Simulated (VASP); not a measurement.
A run of VASP 6.6.1 is set up as follows.

INCAR

```
ALGO = Normal
EDIFF = 1E-6
ENCUT = 520
GGA = PE
ISIF = 2
ISMEAR = 0
LASPH = True
LCHARG = True
LELF = True
LREAL = False
LVHAR = True
LWAVE = False
NBANDS = 39
NELM = 100
PREC = Accurate
SIGMA = 0.1
```

Contents of KPOINTS:

```
k-points
0
Gamma
  4 4 4
```

File POSCAR:

```
La4HfO
1.0
    4.5582775700      0.0000000000      0.0000000000
    0.0000000000      4.5582775700      0.0000000000
    0.0000000000      0.0000000000      6.4528225500
La Hf O
4 1 1
Direct
    0.5000000000      0.0000000000      0.7464669900
    0.0000000000      0.5000000000      0.2535330100
    0.5000000000      0.0000000000      0.2535330100
    0.0000000000      0.5000000000      0.7464669900
    0.0000000000      0.0000000000      0.0000000000
    0.5000000000      0.5000000000      0.5000000000
```

Potentials or basis: VASP PAW PBE potentials, release 64 (La, Hf_pv, O).

Launch:

```sh
$ cat potpaw_PBE.64/La/POTCAR potpaw_PBE.64/Hf_pv/POTCAR potpaw_PBE.64/O/POTCAR > POTCAR
$ mpirun -np 1 vasp_std > vasp.out
```

Q: Estimate the band gap on the k mesh.

A: Zero (bands 30 and 31 overlap by 0.21 eV).

Q: Predict the largest force.

A: 1.675 eV/Å.

Q: Estimate the pressure.

A: 17.9 GPa.

Stress tensor (GPa, compression positive):
```
19.46  0.00  0.00
 0.00 19.46  0.00
 0.00  0.00 14.71
```

Caveat: the cell stands under pressure; spin-orbit coupling is left out, which moves the levels of the heavy elements; forces of over 1 eV/Å act on the atoms, so gaps and moduli don't describe the material at rest.

Time and hardware: the PBE single point behind this (6 atoms in its input) took 84 s of wall time on one MPI rank of AMD EPYC 9R45 (Zen 5). The host was shared, so the time is rough.
